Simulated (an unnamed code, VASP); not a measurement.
# MnSi in VASP and in the unnamed code

```
Mn Si
1.0
     4.56231    0.00000    0.00000
     0.00000    4.56231    0.00000
     0.00000    0.00000    4.56231
Mn Si
4 4
Direct
  0.13545 0.13545 0.13545
  0.36455 0.86455 0.63545
  0.63545 0.36455 0.86455
  0.86455 0.63545 0.36455
  0.84481 0.84481 0.84481
  0.65519 0.15519 0.34481
  0.34481 0.65519 0.15519
  0.15519 0.34481 0.65519
```

Alike in both runs: functional PBE; k mesh 8 × 8 × 8; occupations gaussian, width 0.1 eV; collinear spin.

The unnamed code relaxed the structure, and its values are those at the end. VASP's run is a single point on that final structure, the one shown.

```csv
,VASP,unnamed code
version,VASP 6.6.1,unnamed code
potentials or method,"VASP PAW PBE potentials, release 64 (Mn_pv, Si)","scalar-relativistic, plane waves, PAW"
plane-wave cutoff (eV),520,420
valence electrons in the cell,68,76
```

|  | VASP | unnamed code | unnamed code less VASP |
| --- | --- | --- | --- |
| gap on the k mesh at the Fermi level (eV) | none | none | - |
| pressure (GPa) | -5.8 | -5.7 | +0.04 |
| rms of the force components (eV/Å) | 0.005 | 0.000 | -0.0052 |
| net moment per atom (μB) | 0.50 | 0.50 | 0.000 |
| size of the moment on the site where the two differ most (μB) | 1.06 | 1.01 | -0.049 |

Site moments also hang on the region over which each program counts them. A gap of «none» marks a metal or a gap that the smearing closes. The functional is the same, so the differences come from potentials, cutoffs and numerics. VASP's potentials hold 68 valence electrons a cell and the unnamed code's 76, so a difference there can come from the potentials and not from the codes. The unnamed code's warnings: stress scf threshold loose.

How long it took:

- unnamed code: 64 s of wall time on 1 thread of an Intel Xeon 6975P-C (Granite Rapids), started by `dft run input.yaml --threads 1 --pin off --max-ram 2560MiB --backend cpu --events-out ev --progress --plain --runs-dir out`.

Each time is that of a single run on a host shared with other jobs, which can slow it. The unnamed code's time covers its whole relaxation, of 3 steps. The unnamed code was a development build.
